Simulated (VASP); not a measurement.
# Na4AlPS4 (F-43m) in VASP: single point with PBE

Aim: the single point of Na4AlPS4 with PBE.

Program: VASP 6.6.1. These are calculated values, not measurements. Logs are shortened: lines on timing, memory, paths and dates and some standing lists are left out, and cuts for length are marked.

### Step 1. The cell of the first run

It takes space group F-43m (No. 216, cubic). The conventional cell has a = 8.777 Å, b = 8.777 Å, c = 8.777 Å, α = 90.00°, β = 90.00°, γ = 90.00°. Na (site symmetry 3m) has 6 Na at 3.10 Å and 6 S at 3.10 Å and 3 Al at 3.64 Å and 3 P at 3.64 Å within 4.1 Å. Within 2.6 Å of Al (site symmetry -43m) lie 4 S at 1.94 Å. P (site symmetry -43m) has 4 S at 1.86 Å within 2.5 Å. S (site symmetry 3m) has 1 P at 1.86 Å and 1 Al at 1.94 Å within 2.5 Å.

The cell was generated, and may not be a known phase.

### Step 2. Single point, PBE

INCAR

```
ALGO = Normal ; EDIFF = 1E-6
ENCUT = 1130 ; GGA = PE
GGA_COMPAT = False ; ISIF = 2
ISMEAR = 0 ; LASPH = True
LCHARG = True ; LELF = True
LREAL = False ; LVHAR = True
LWAVE = False ; NBANDS = 45
NELM = 120 ; PREC = Accurate
SIGMA = 0.1
```

KPOINTS

```
k-points
0
Gamma
  4 4 4
```

POSCAR

```
Na4AlPS4
1.0
    0.0000000000      4.3886287900      4.3886287900
    4.3886287900      0.0000000000      4.3886287900
    4.3886287900      4.3886287900      0.0000000000
Na Al P S
4 1 1 4
Direct
    0.3750000000      0.3750000000      0.8750000000
    0.8750000000      0.3750000000      0.3750000000
    0.3750000000      0.3750000000      0.3750000000
    0.3750000000      0.8750000000      0.3750000000
    0.0000000000      0.0000000000      0.0000000000
    0.7500000000      0.7500000000      0.7500000000
    0.8721002100      0.8721002100      0.3836993600
    0.3836993600      0.8721002100      0.8721002100
    0.8721002100      0.8721002100      0.8721002100
    0.8721002100      0.3836993600      0.8721002100
```

Potentials or basis: VASP PAW PBE potentials, release 64 (Na_sv, Al, P, S).

The run is started by

```console
$ cat potpaw_PBE.64/Na_sv/POTCAR potpaw_PBE.64/Al/POTCAR potpaw_PBE.64/P/POTCAR potpaw_PBE.64/S/POTCAR > POTCAR
$ mpirun -np 1 vasp_std > vasp.out
```

OUTCAR:

```text
EDIFF = 1E-6
   ENCUT = 1130
   GGA = PE
   ISIF = 2
   ISMEAR = 0
   LASPH = True
   LREAL = False
   NELM = 120
   PREC = Accurate

 ion  position               nearest neighbor table
   1  0.375  0.375  0.875-
   2  0.875  0.375  0.375-
   3  0.375  0.375  0.375-
   4  0.375  0.875  0.375-
   5  0.000  0.000  0.000-   7 1.94   8 1.94  10 1.94   9 1.94
   6  0.750  0.750  0.750-   9 1.86   8 1.86   7 1.86  10 1.86
   7  0.872  0.872  0.384-   6 1.86   5 1.94
   8  0.384  0.872  0.872-   6 1.86   5 1.94
   9  0.872  0.872  0.872-   6 1.86   5 1.94
  10  0.872  0.384  0.872-   6 1.86   5 1.94

  LATTYP: Found a face centered cubic cell.
 ALAT       =     8.7772575800

  Lattice vectors:

 A1 = (   0.0000000000,   4.3886287900,   4.3886287900)
 A2 = (   4.3886287900,   0.0000000000,   4.3886287900)
 A3 = (   4.3886287900,   4.3886287900,   0.0000000000)

Analysis of symmetry for initial positions (statically):
=====================================================================
 Subroutine PRICEL returns:
 Original cell was already a primitive cell.

 Routine SETGRP: Setting up the symmetry group for a
 face centered cubic supercell.

 Subroutine GETGRP returns: Found 24 space group operations
 (whereof 24 operations were pure point group operations)
 out of a pool of 48 trial point group operations.

The static configuration has the point symmetry T_d .

Analysis of symmetry for dynamics (positions and initial velocities):
=====================================================================
 Subroutine PRICEL returns:
 Original cell was already a primitive cell.

 Routine SETGRP: Setting up the symmetry group for a
 face centered cubic supercell.

 Subroutine GETGRP returns: Found 24 space group operations
 (whereof 24 operations were pure point group operations)
 out of a pool of 48 trial point group operations.

The dynamic configuration has the point symmetry T_d .

 Subroutine INISYM returns: Found 24 space group operations
 (whereof 24 operations are pure point group operations),
 and found     1 'primitive' translations

----------------------------------------------------------------------------------------
[... 95 lines left out ...]
   NSW    =      0    number of steps for IOM
   IBRION =     -1    ionic relax: 0-MD 1-quasi-New 2-CG
   NFREE  =      0    steps in history (QN), initial steepest desc. (CG)
   ISIF   =      2    stress and relaxation
   ISYM   =      2    0-nonsym 1-usesym 2-fastsym
   POTIM  = 0.5000    time-step for ionic-motion
   TEBEG  =    0.0;   TEEND  =   0.0 temperature during run
   PSTRESS=    0.0 pullay stress
   NELECT =      68.0000    total number of electrons
   NUPDOWN=      -1.0000    fix difference up-down
   EMIN   =  10.00;   EMAX   =-10.00  energy-range for DOS
   EFERMI =   0.00;   METHOD = LEGACY
   ISMEAR =     0;   SIGMA  =   0.10  broadening in eV -4-tet -1-fermi 0-gaus
   EFERMI_NEDOS =   21; number of points for ismear=-14 and -15
   IALGO  =     38    algorithm
   IMIX   =      4    mixing-type and parameters
     AMIX     =   0.40;   BMIX     =  1.00
     AMIX_MAG =   1.60;   BMIX_MAG =  1.00
  volume/ion in A,a.u.               =      16.91       114.08
  Fermi-wavevector in a.u.,A,eV,Ry     =   1.208479  2.283693 19.870227  1.460420
  Thomas-Fermi vector in A             =   2.344085
   LORBIT       =      0    0 simple, 1 ext, 2 COOP (PROOUT), +10 PAW based schemes
   GGA     = PE    functional components
   LHFCALC =     F    Hartree Fock is set to
   AEXX    =    0.0000 exact exchange contribution
   IVDW    =     0    specifies the selected vdW correction
   LEPSILON=     F    determine dielectric tensor
   LRPA    =     F    only Hartree local field effects (RPA)
 non-spin polarized calculation
 Gauss-broadening in eV      SIGMA  =   0.10
  energy-cutoff  :     1130.00
  volume of cell :      169.05
 maximum number of plane-waves:     14624
 NGX is ok and might be reduce to    70

 number of electron      68.0000010 magnetization

 Free energy of the ion-electron system (eV)
  ---------------------------------------------------
  ext. energy  EPLUGINS =         0.00000000
  ---------------------------------------------------
  free energy    TOTEN  =       -25.32956376 eV

  energy without entropy =      -25.32223812  energy(sigma->0) =      -25.32590094

 E-fermi :   7.0562     XC(G=0):  -9.5128

 val. band max:        6.8845326621   @ k =  -0.2500   0.5000   0.2500
 cond. band min:       7.0644930779   @ k =  -0.2500   0.5000   0.2500
 fundamental gap:      0.1799604158
 Fermi energy:         7.0561927027

 k-point     1 :       0.0000    0.0000    0.0000
  band No.  band energies     occupation
      1     -46.2168      2.00000
      2     -46.2013      2.00000
      3     -46.2013      2.00000
      4     -46.2013      2.00000
      5     -18.2617      2.00000
      6     -18.1870      2.00000
[... 373 lines left out ...]
     44      11.1226      0.00000
     45      11.1849      0.00000

------------------------ aborting loop because EDIFF is reached ----------------------------------------

  FORCE on cell =-STRESS in cart. coord.  units (eV):
  Direction    XX          YY          ZZ          XY          YZ          ZX
  --------------------------------------------------------------------------------------
  -------------------------------------------------------------------------------------
  Total       38.9659332     38.9659332     38.9659332      0.0000000     -0.0000000      0.0000000
  in kB      369.2998449    369.2998449    369.2998449      0.0000000     -0.0000000      0.0000000
  external PRESSURE =     369.2998449 kB  Pullay stress =       0.0000000 kB

 VOLUME and BASIS-vectors are now :
 -----------------------------------------------------------------------------
  energy-cutoff  :     1130.00
  volume of cell :      169.05
      direct lattice vectors                 reciprocal lattice vectors
     0.000000000  4.388628790  4.388628790    -0.113930803  0.113930803  0.113930803
     4.388628790  0.000000000  4.388628790     0.113930803 -0.113930803  0.113930803
     4.388628790  4.388628790  0.000000000     0.113930803  0.113930803 -0.113930803

 POSITION                                       TOTAL-FORCE (eV/Angst)
 -----------------------------------------------------------------------------------
      5.48579      5.48579      3.29147         0.018217      0.018217     -0.018217
      3.29147      5.48579      5.48579        -0.018217      0.018217      0.018217
      3.29147      3.29147      3.29147        -0.018217     -0.018217     -0.018217
      5.48579      3.29147      5.48579         0.018217     -0.018217      0.018217
      0.00000      0.00000      0.00000        -0.000000     -0.000000     -0.000000
      6.58294      6.58294      6.58294        -0.000000     -0.000000     -0.000000
      5.51124      5.51124      7.65465        -0.013742     -0.013742      0.013742
      7.65465      5.51124      5.51124         0.013742     -0.013742     -0.013742
      7.65465      7.65465      7.65465         0.013742      0.013742      0.013742
      5.51124      7.65465      5.51124        -0.013742      0.013742     -0.013742
 -----------------------------------------------------------------------------------
    total drift:                                0.000045      0.000045      0.000045

  FREE ENERGIE OF THE ION-ELECTRON SYSTEM (eV)
  ---------------------------------------------------
  free  energy   TOTEN  =       -25.3295637592 eV

  energy  without entropy=      -25.3222381244  energy(sigma->0) =      -25.32590094
```

stdout:

```text
POSCAR found type information on POSCAR NaAlP S
 POSCAR found :  4 types and      10 ions
 scaLAPACK will be used
 LDA part: xc-table for (Slater+PW92), standard interpolation
 POSCAR, INCAR and KPOINTS ok, starting setup
 FFT: planning ... GRIDC
 FFT: planning ... GRID_SOFT
 FFT: planning ... GRID
 WAVECAR not read
 entering main loop
```

Wall time 3 min (1 thread of AMD EPYC 9R45 (Zen 5), shared host); peak memory 0.78 GiB.

Results:

```yaml
Free_energy: -25.3296 eV
Pressure: 36.9 GPa
Largest_force: 0.032 eV/Å
Band_gap_on_the_k_mesh: zero (bands 34 and 35 overlap by 0.71 eV)
```

Forces in eV/Å, atoms in the order of the input:
```
Na   0.018  0.018 -0.018
Na  -0.018  0.018  0.018
Na  -0.018 -0.018 -0.018
Na   0.018 -0.018  0.018
Al   0.000  0.000  0.000
P    0.000  0.000  0.000
S   -0.014 -0.014  0.014
S    0.014 -0.014 -0.014
S    0.014  0.014  0.014
S   -0.014  0.014 -0.014
```

Caveat: the cell stands under pressure.

The gap in the log of VASP goes by the Fermi energy; the results here count the filled bands.